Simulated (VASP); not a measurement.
Input of a VASP 6.6.1 run:

File INCAR:

```
PREC     = Accurate       # precision mode
ENCUT    = 520            # plane-wave cutoff, eV
EDIFF    = 1E-6           # SCF threshold, eV
ISMEAR   = 0              # smearing method
SIGMA    = 0.02           # smearing width, eV
LREAL    = False          # projectors in reciprocal space
LASPH    = True           # aspherical terms in the spheres
NELM     = 120            # most SCF steps
ALGO     = Normal         # electronic algorithm
ISIF     = 2              # what is computed and relaxed
LWAVE    = False          # write WAVECAR
LCHARG   = True           # write CHGCAR
LDIPOL   = True         
IDIPOL   = 3            
DIPOL    = 0.5 0.5 0.500
LELF     = True           # ELF
LVHAR    = True         
LVACPOTAV= True         
NBANDS   = 11             # bands
GGA_COMPAT= False        
NELMDL   = -8
```

KPOINTS

```
Automatic mesh
0
Gamma
  12 12 1
```

POSCAR

```
BN
1.0
    2.3010000000      0.0000000000      0.0000000000
   -1.1505000000      1.9927244541      0.0000000000
    0.0000000000      0.0000000000     28.0000000000
B N
1 1
Direct
    0.3333333333      0.6666666667      0.5178571429
    0.6666666667      0.3333333333      0.4821428571
```

Potentials or basis: VASP PAW LDA potentials, release 64 (B, N).

Launch:

```sh
$ cat potpaw_LDA.64/B/POTCAR potpaw_LDA.64/N/POTCAR > POTCAR
$ mpirun -np 1 vasp_std > vasp.out
```

Q: What does it give for the largest force?

A: 5.955 eV/Å.

Q: What does it give for the band gap on the k mesh?

A: Zero (band 4 reaches -3.02 eV, above the bottom of band 5 at -5.15 eV).

Forces on the atoms (eV/Å):
```
B    0.000  0.000 -5.955
N    0.000  0.000  5.955
```

The LDA single point behind this (2 atoms in its input) took 40 s (wall time) on one MPI rank of Intel Xeon Platinum 8375C (Ice Lake). The host was shared with other jobs, which can slow a run.
